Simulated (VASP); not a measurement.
# BP (Fm-3m) in VASP: further runs

The runs below take BP through single point, with PBE, PBE-based screened hybrid with 5 % exact exchange, PBE-based global hybrid with 35 % exact exchange, PBE-based global hybrid with 30 % exact exchange.

Program: VASP 6.6.1. These are calculated values, not measurements. Logs are shortened: lines on timing, memory, paths and dates and some standing lists are left out, and cuts for length are marked.

## (1) The cell of the first run

Symmetry: Fm-3m, No. 225, cubic system. The conventional cell has a = 4.311 Å, b = 4.311 Å, c = 4.311 Å, α = 90.00°, β = 90.00°, γ = 90.00°. Within 2.9 Å of B (site symmetry m-3m) lie 6 P at 2.16 Å. P (site symmetry m-3m) has 6 B at 2.16 Å within 2.9 Å.

## (2) Single point, PBE

Input file INCAR:

```
PREC = Accurate
ENCUT = 500
EDIFF = 1E-6
ISMEAR = -1
SIGMA = 0.02
LREAL = False
LASPH = True
NELM = 120
ALGO = Normal
ISIF = 2
LWAVE = False
LCHARG = False
GGA = PE
ISYM = 0
NBANDS = 11
GGA_COMPAT = False
```

Input file KPOINTS:

```
Automatic mesh
0
Gamma
  8 8 8
```

Input file POSCAR:

```
BP
1.0
    0.0000000000      2.1554244777      2.1554244777
    2.1554244777      0.0000000000      2.1554244777
    2.1554244777      2.1554244777      0.0000000000
B P
1 1
Direct
    0.0000000000      0.0000000000      0.0000000000
    0.5000000000      0.5000000000      0.5000000000
```

Potentials or basis: VASP PAW PBE potentials, release 64 (B, P).

On the command line:

```
$ cat potpaw_PBE.64/B/POTCAR potpaw_PBE.64/P/POTCAR > POTCAR
$ mpirun -np 1 vasp_std > vasp.out
```

OUTCAR:

```text
PREC = Accurate
   ENCUT = 500
   EDIFF = 1E-6
   ISMEAR = -1
   LREAL = False
   LASPH = True
   NELM = 120
   ISIF = 2
   GGA = PE
   ISYM = 0

 ion  position               nearest neighbor table
   1  0.000  0.000  0.000-   2 2.16   2 2.16   2 2.16   2 2.16   2 2.16   2 2.16
   2  0.500  0.500  0.500-   1 2.16   1 2.16   1 2.16   1 2.16   1 2.16   1 2.16

IMPORTANT INFORMATION: All symmetrisations will be switched off!
NOSYMM: (Re-)initialisation of all symmetry stuff for point group C_1.

----------------------------------------------------------------------------------------

                                     Primitive cell

  volume of cell :      20.0276

  direct lattice vectors                    reciprocal lattice vectors
     0.000000000  2.155424478  2.155424478    -0.231972869  0.231972869  0.231972869
     2.155424478  0.000000000  2.155424478     0.231972869 -0.231972869  0.231972869
     2.155424478  2.155424478  0.000000000     0.231972869  0.231972869 -0.231972869

  length of vectors
     3.048230529  3.048230529  3.048230529     0.401788795  0.401788795  0.401788795

  position of ions in fractional coordinates (direct lattice)
     0.000000000  0.000000000  0.000000000
     0.500000000  0.500000000  0.500000000

  ion indices of the primitive-cell ions
   primitive index   ion index
                 1           1
                 2           2

----------------------------------------------------------------------------------------

 KPOINTS: Automatic mesh

Automatic generation of k-mesh.
 Grid dimensions read from file:
 generate k-points for:    8    8    8

 Generating k-lattice:

  Cartesian coordinates                     Fractional coordinates (reciprocal lattice)
    -0.028996609  0.028996609  0.028996609     0.125000000  0.000000000  0.000000000
     0.028996609 -0.028996609  0.028996609     0.000000000  0.125000000  0.000000000
     0.028996609  0.028996609 -0.028996609     0.000000000  0.000000000  0.125000000

  Length of vectors
     0.050223599  0.050223599  0.050223599

  Shift w.r.t. Gamma in fractional coordinates (k-lattice)
     0.000000000  0.000000000  0.000000000

 Subroutine IBZKPT returns following result:
 ===========================================

 Found    260 irreducible k-points:

[... 49 lines left out ...]
   IBRION =     -1    ionic relax: 0-MD 1-quasi-New 2-CG
   NFREE  =      0    steps in history (QN), initial steepest desc. (CG)
   ISIF   =      2    stress and relaxation
   ISYM   =      0    0-nonsym 1-usesym 2-fastsym
   POTIM  = 0.5000    time-step for ionic-motion
   TEBEG  =    0.0;   TEEND  =   0.0 temperature during run
   PSTRESS=    0.0 pullay stress
   NELECT =       8.0000    total number of electrons
   NUPDOWN=      -1.0000    fix difference up-down
   EMIN   =  10.00;   EMAX   =-10.00  energy-range for DOS
   EFERMI =   0.00;   METHOD = LEGACY
   ISMEAR =    -1;   SIGMA  =   0.02  broadening in eV -4-tet -1-fermi 0-gaus
   EFERMI_NEDOS =   21; number of points for ismear=-14 and -15
   IALGO  =     38    algorithm
   IMIX   =      4    mixing-type and parameters
     AMIX     =   0.40;   BMIX     =  1.00
     AMIX_MAG =   1.60;   BMIX_MAG =  1.00
  volume/ion in A,a.u.               =      10.01        67.58
  Fermi-wavevector in a.u.,A,eV,Ry     =   1.205671  2.278387 19.777996  1.453642
  Thomas-Fermi vector in A             =   2.341360
   LORBIT       =      0    0 simple, 1 ext, 2 COOP (PROOUT), +10 PAW based schemes
   GGA     = PE    functional components
   LHFCALC =     F    Hartree Fock is set to
   AEXX    =    0.0000 exact exchange contribution
   IVDW    =     0    specifies the selected vdW correction
   LEPSILON=     F    determine dielectric tensor
   LRPA    =     F    only Hartree local field effects (RPA)
 non-spin polarized calculation
  energy-cutoff  :      500.00
  volume of cell :       20.03
 maximum number of plane-waves:       531
 NGX is ok and might be reduce to    24

 number of electron       8.0000000 magnetization

 Free energy of the ion-electron system (eV)
  ---------------------------------------------------
  ext. energy  EPLUGINS =         0.00000000
  ---------------------------------------------------
  free energy    TOTEN  =       -10.76954591 eV

  energy without entropy =      -10.76601662  energy(sigma->0) =      -10.76778127

 E-fermi :   9.6858     XC(G=0): -11.9722

 val. band max:        9.6733093319   @ k =   0.2500  -0.2500  -0.2500
 cond. band min:       9.6984364619   @ k =   0.2500   0.1250   0.2500
 fundamental gap:      0.0251271299
 Fermi energy:         9.6857864207

 k-point     1 :       0.0000    0.0000    0.0000
  band No.  band energies     occupation
      1      -7.1928      2.00000
      2       9.7919      0.00988
      3       9.7919      0.00988
      4       9.7919      0.00988
      5      16.3956      0.00000
      6      17.7060      0.00000
      7      17.7060      0.00000
      8      17.7060      0.00000
      9      18.4474      0.00000
     10      18.4474      0.00000
     11      18.4474      0.00000
[... 309 lines left out ...]
 k-point    24 :       0.1250    0.1250   -0.1250
  band No.  band energies     occupation
      1      -5.9720      2.00000
      2       5.8858      2.00000
      3       8.1160      2.00000
      4       9.6984      0.69388
      5      11.4311      0.00000
      6      16.2040      0.00000
      7      17.2106      0.00000
      8      18.0163      0.00000
      9      18.8499      0.00000
     10      21.7610      0.00000
     11      21.9410      0.00000

 [... further k-points ...]

------------------------ aborting loop because EDIFF is reached ----------------------------------------

  FORCE on cell =-STRESS in cart. coord.  units (eV):
  Direction    XX          YY          ZZ          XY          YZ          ZX
  --------------------------------------------------------------------------------------
  -------------------------------------------------------------------------------------
  Total       -0.0498958     -0.0498984     -0.0498987     -0.0000013     -0.0000007     -0.0000011
  in kB       -3.9915896     -3.9918022     -3.9918223     -0.0001049     -0.0000550     -0.0000905
  external PRESSURE =      -3.9917380 kB  Pullay stress =       0.0000000 kB

 VOLUME and BASIS-vectors are now :
 -----------------------------------------------------------------------------
  energy-cutoff  :      500.00
  volume of cell :       20.03
      direct lattice vectors                 reciprocal lattice vectors
     0.000000000  2.155424478  2.155424478    -0.231972869  0.231972869  0.231972869
     2.155424478  0.000000000  2.155424478     0.231972869 -0.231972869  0.231972869
     2.155424478  2.155424478  0.000000000     0.231972869  0.231972869 -0.231972869

 POSITION                                       TOTAL-FORCE (eV/Angst)
 -----------------------------------------------------------------------------------
      0.00000      0.00000      0.00000         0.000000     -0.000001     -0.000000
      2.15542      2.15542      2.15542        -0.000000      0.000001      0.000000
 -----------------------------------------------------------------------------------
    total drift:                                0.000000     -0.000000     -0.000000

  FREE ENERGIE OF THE ION-ELECTRON SYSTEM (eV)
  ---------------------------------------------------
  free  energy   TOTEN  =       -10.7695459137 eV

  energy  without entropy=      -10.7660166173  energy(sigma->0) =      -10.76778127
```

OSZICAR:

```text
N       E                     dE             d eps       ncg     rms          rms(c)
DAV:   1     0.847466794613E+01    0.84747E+01   -0.40019E+03  5736   0.648E+02
DAV:   2    -0.104860589824E+02   -0.18961E+02   -0.18324E+02  7541   0.105E+02
DAV:   3    -0.109770100296E+02   -0.49095E+00   -0.48336E+00  7031   0.140E+01
DAV:   4    -0.109784445589E+02   -0.14345E-02   -0.14339E-02  6625   0.874E-01
DAV:   5    -0.109784488164E+02   -0.42575E-05   -0.42574E-05  6840   0.456E-02    0.627E+00
DAV:   6    -0.107710104588E+02    0.20744E+00   -0.77256E-01  6335   0.334E+00    0.337E+00
DAV:   7    -0.107688724211E+02    0.21380E-02   -0.51588E-02  6900   0.127E+00    0.134E+00
DAV:   8    -0.107694319751E+02   -0.55955E-03   -0.23480E-03  6272   0.291E-01    0.173E-01
DAV:   9    -0.107695359738E+02   -0.10400E-03   -0.16581E-04  6665   0.826E-02    0.464E-02
DAV:  10    -0.107695460003E+02   -0.10026E-04   -0.12532E-05  6391   0.267E-02    0.139E-02
DAV:  11    -0.107695459137E+02    0.86599E-07   -0.18007E-06  4423   0.630E-03
   1 F= -.10769546E+02 E0= -.10767781E+02  d E =-.352930E-02
```

It took 57 s on 1 thread of Intel Xeon 8259CL, shared host; peak memory 0.17 GiB.

Results:

```
Free energy            : -10.7695 eV
Pressure               : -0.4 GPa
Band gap on the k mesh : zero (bands 4 and 5 overlap by 4.11 eV)
```

Caveat: the structure was generated, so it needn't be the stable form of BP.

## (3) Single point, PBE

Input file INCAR:

```
ALGO = Normal ; EDIFF = 1E-6
ENCUT = 500 ; GGA = PE
GGA_COMPAT = False ; ISIF = 2
ISMEAR = -1 ; ISYM = 0
LASPH = True ; LCHARG = False
LREAL = False ; LWAVE = False
NBANDS = 11 ; NELM = 120
PREC = Accurate ; SIGMA = 0.02
```

Input file KPOINTS:

```
Automatic mesh
0
Gamma
  8 8 8
  0.5 0.5 0.5
```

POSCAR is that of step 2.

Potentials or basis: VASP PAW PBE potentials, release 64 (B, P).

On the command line:

```
$ cat potpaw_PBE.64/B/POTCAR potpaw_PBE.64/P/POTCAR > POTCAR
$ mpirun -np 1 vasp_std > vasp.out
```

Run time: 3.4 min. Hardware: 1 thread of Intel Xeon 8259CL, shared host; peak memory 0.31 GiB.

It converged, with:

- Free energy: -10.8137 eV
- Pressure: 1.6 GPa
- Band gap on the k mesh: zero (bands 4 and 5 overlap by 3.48 eV)

Levels at points of the mesh, in eV from the Fermi level:
```csv
k point,band 1,band 2,band 3,band 4,band 5,band 6,band 7,band 8
"(0.06, 0.06, 0.06)",-17.07,-0.71,-0.19,-0.19,6.58,7.79,7.79,7.85
```

Caveat: the structure was generated, so it needn't be the stable form of BP.

## (4) Single point, PBE-based screened hybrid with 5 % exact exchange

POSCAR is that of step 3.

Input file INCAR.step1:

```
PREC = Accurate
ENCUT = 420
EDIFF = 1E-5
ISMEAR = -1
SIGMA = 0.02
LREAL = False
LASPH = True
NELM = 120
ALGO = Normal
ISIF = 2
LWAVE = True
LCHARG = False
GGA = PE
NBANDS = 11
GGA_COMPAT = False
```

Input file INCAR.step2:

```
PREC = Accurate
ENCUT = 420
EDIFF = 1E-6
ISMEAR = -1
SIGMA = 0.02
LREAL = False
LASPH = True
NELM = 120
ALGO = Normal
ISIF = 2
LWAVE = False
LCHARG = False
GGA = PE
LHFCALC = True
AEXX = 0.05
HFSCREEN = 0.5
PRECFOCK = Normal
ISTART = 1
NBANDS = 11
GGA_COMPAT = False
```

Input file KPOINTS:

```
Automatic mesh
0
Gamma
  4 4 4
```

On the command line:

```
$ cat potpaw_PBE.64/B/POTCAR potpaw_PBE.64/P/POTCAR > POTCAR
$ cp INCAR.step1 INCAR
$ mpirun -np 1 vasp_std > vasp.out
$ cp INCAR.step2 INCAR
$ mpirun -np 1 vasp_std > vasp.out
```

Wall time 50 s (1 thread of Intel Xeon 8259CL, shared host); peak memory 0.22 GiB.

It converged, with:

| Quantity | Value |
| --- | --- |
| Free energy | -10.4667 eV |
| Pressure | 1.7 GPa |
| Band gap on the k mesh | zero (bands 4 and 5 overlap by 3.50 eV) |

Levels at points of the mesh, in eV from the Fermi level:
| k point | band 2 | band 3 | band 4 | band 5 | band 6 | band 7 |
| --- | --- | --- | --- | --- | --- | --- |
| (0.00, 0.00, 0.00) | 0.14 | 0.14 | 0.14 | 6.85 | 8.11 | 8.11 |
| (0.50, 0.00, 0.00) | -10.71 | 0.80 | 0.80 | 1.30 | 1.30 | 5.34 |
| (0.50, 0.50, 0.00) | -9.07 | -4.21 | -4.21 | -2.71 | 2.75 | 12.41 |

Caveat: the k points lie up to 0.63 Å⁻¹ apart, too coarse for converged energies and pressures of a metal; the structure was generated, so it needn't be the stable form of BP; the PAW data sets were made with another functional, which shifts forces and pressure a little.

[end of part 1 of 2]

The gap in the log of VASP goes by the Fermi energy; the results here count the filled bands.